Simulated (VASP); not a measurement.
Write the native input for VASP 6.6.1 that does the following.

```
Task                   : single point
Functional             : LDA
Potentials or basis    : VASP PAW LDA potentials, release 64 (Cs_sv, Pb_d, Cl)
Cutoff                 : 520 eV
k mesh                 : 6 × 6 × 6
Occupations            : gaussian, width 0.05 eV
Spin                   : no spin polarisation
Dipole correction      : no
Further INCAR settings : ALGO = Normal; EDIFF = 1e-06; NBANDS = 30
```

The structure of CsPbCl3 lies in POSCAR:

```
CsPbCl3
1.0
    5.4368500000      0.0000000000      0.0000000000
    0.0000000000      5.7731500000      0.0000000000
    0.0000000000      0.0000000000      5.6050000000
Cs Pb Cl
1 1 3
Direct
    0.0000000000      0.0000000000      0.0000000000
    0.5000000000      0.5000000000      0.5000000000
    0.0000000000      0.5000000000      0.5000000000
    0.5000000000      0.0000000000      0.5000000000
    0.5000000000      0.5000000000      0.0000000000
```

This cell differs from its parent crystal: strain -0.0300 x Voigt [1, -1, 0, 0, 0, 0].

These files were run (other wordings do the same):

INCAR

```
ALGO = Normal
EDIFF = 1E-6
ENCUT = 520
GGA = CA
ISIF = 2
ISMEAR = 0
LASPH = True
LCHARG = False
LREAL = False
LWAVE = False
NBANDS = 30
NELM = 80
PREC = Accurate
SIGMA = 0.05
```

KPOINTS

```
k-points
0
Gamma
  6 6 6
```

Potentials or basis: VASP PAW LDA potentials, release 64 (Cs_sv, Pb_d, Cl).

Command:

```sh
$ cat potpaw_LDA.64/Cs_sv/POTCAR potpaw_LDA.64/Pb_d/POTCAR potpaw_LDA.64/Cl/POTCAR > POTCAR
$ mpirun -np 1 vasp_std > vasp.out
```

Results of the run:

- Pressure: -1.0 GPa
- Band gap on the k mesh: 1.45 eV

Caveat: the cell differs from its parent crystal (strain -0.0300 x Voigt [1, -1, 0, 0, 0, 0]); spin-orbit coupling is left out, which moves the levels of the heavy elements.

It took 2 min on 1 thread of AMD EPYC 9R45 96-Core Processor (Zen 5) (shared host), peak memory 0.4 GiB.
